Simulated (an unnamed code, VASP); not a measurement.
# Si7Ge in VASP and in the unnamed code

Contents of POSCAR:

```
Si7Ge
1.0
    5.4679684304      0.0000000000      0.0000000000
    0.0000000000      5.4679684304      0.0000000000
    0.0000000000      0.0000000000      5.4679684304
Si Ge
7 1
Direct
    0.2262409447      0.2262409447      0.2262409447
    0.0392162215      0.5075513390      0.5075513390
    0.5075513390      0.5075513390      0.0392162215
    0.5075513390      0.0392162215      0.5075513390
    0.7544688710      0.2924198300      0.7544688710
    0.7544688710      0.7544688710      0.2924198300
    0.2924198300      0.7544688710      0.7544688710
   -0.0316763132     -0.0316763132     -0.0316763132
```

INCAR.step1

```
PREC = Accurate ; ENCUT = 550
ISMEAR = 0 ; SIGMA = 0.05
LREAL = False ; LASPH = True
NELM = 120 ; NBANDS = 31
GGA = PE ; ALGO = Normal
EDIFF = 1E-5 ; LWAVE = True
LCHARG = False ; GGA_COMPAT = False
```

The input INCAR.step2:

```
PREC = Accurate ; ENCUT = 550
EDIFF = 1E-6 ; ISMEAR = 0
SIGMA = 0.05 ; LREAL = False
LASPH = True ; NELM = 120
ALGO = Normal ; ISIF = 2
LWAVE = False ; LCHARG = True
METAGGA = R2SCAN ; LMIXTAU = True
LELF = True ; LVHAR = True
NBANDS = 31 ; ISTART = 1
GGA_COMPAT = False
```

The input KPOINTS:

```
Automatic mesh
0
Gamma
  6 6 6
```

Input for the unnamed code:

```yaml
crystal:
  lattice:
    - [5.4679684304, 0.0, 0.0]
    - [0.0, 5.4679684304, 0.0]
    - [0.0, 0.0, 5.4679684304]
  atoms:
    - { symbol: Si, position: [0.2262409447, 0.2262409447, 0.2262409447] }
    - { symbol: Si, position: [0.0392162215, 0.507551339, 0.507551339] }
    - { symbol: Si, position: [0.507551339, 0.507551339, 0.0392162215] }
    - { symbol: Si, position: [0.507551339, 0.0392162215, 0.507551339] }
    - { symbol: Si, position: [0.754468871, 0.29241983, 0.754468871] }
    - { symbol: Si, position: [0.754468871, 0.754468871, 0.29241983] }
    - { symbol: Si, position: [0.29241983, 0.754468871, 0.754468871] }
    - { symbol: Ge, position: [-0.0316763132, -0.0316763132, -0.0316763132] }
basis:
  ecutwfc: 500
kpoints:
  mp_grid: { grid: [6, 6, 6] }
hamiltonian:
  xc: r2scan
scf:
  occupations: { method: gaussian, width: 0.05 }
output:
  forces: true
  stress: true
  eigenvalues: true
```

Change from the starting cell: mode 4 (129.4 1/cm) frozen in, largest displacement -0.300 Å.

Alike in both runs: task single point; functional r2SCAN; k mesh 6 × 6 × 6; occupations gaussian, width 0.05 eV; no spin polarisation.

|  | VASP | unnamed code |
| --- | --- | --- |
| version | VASP 6.6.1 | unnamed code |
| potentials or method | VASP PAW PBE potentials, release 64 (Si, Ge_d) | scalar-relativistic, plane waves, PAW |
| plane-wave cutoff (eV) | 550 | 500 |
| valence electrons in the cell | 42 | 42 |

```tsv
	VASP	unnamed code	unnamed code less VASP
gap on the k mesh at the Fermi level (eV)	0.34	0.34	-0.007
least direct gap on the mesh (eV)	0.34	0.34	-0.007
pressure (GPa)	-1.8	-1.6	+0.17
traceless stress, the component that is largest in VASP (GPa)	-0.07	-0.05	+0.016
rms of the force components (eV/Å)	0.373	0.369	-0.0035
```

VASP's potentials were made for PBE, not for r2SCAN. Atom by atom the forces differ by 0.008 eV/Å (rms over components). With one functional, cell and mesh, what is left measures potentials, basis and numerics.

Time and hardware:

|  | VASP | unnamed code |
| --- | --- | --- |
| wall time | not given | 14 s |
| run on | 1 core | 2 threads |
| processor | virtual AMD Turin | Arm Neoverse V2 |
| launch command | `mpirun -np 1 vasp_std > vasp.out` | `dft run input.yaml --threads 2 --pin off --max-ram 5120MiB --backend cpu --events-out ev --progress --plain --runs-dir out` |

Each time is that of a single run on a host shared with other jobs, which can slow it. A time includes anything else that the run computed. The unnamed code was a development build. These times show the scale of the cost.
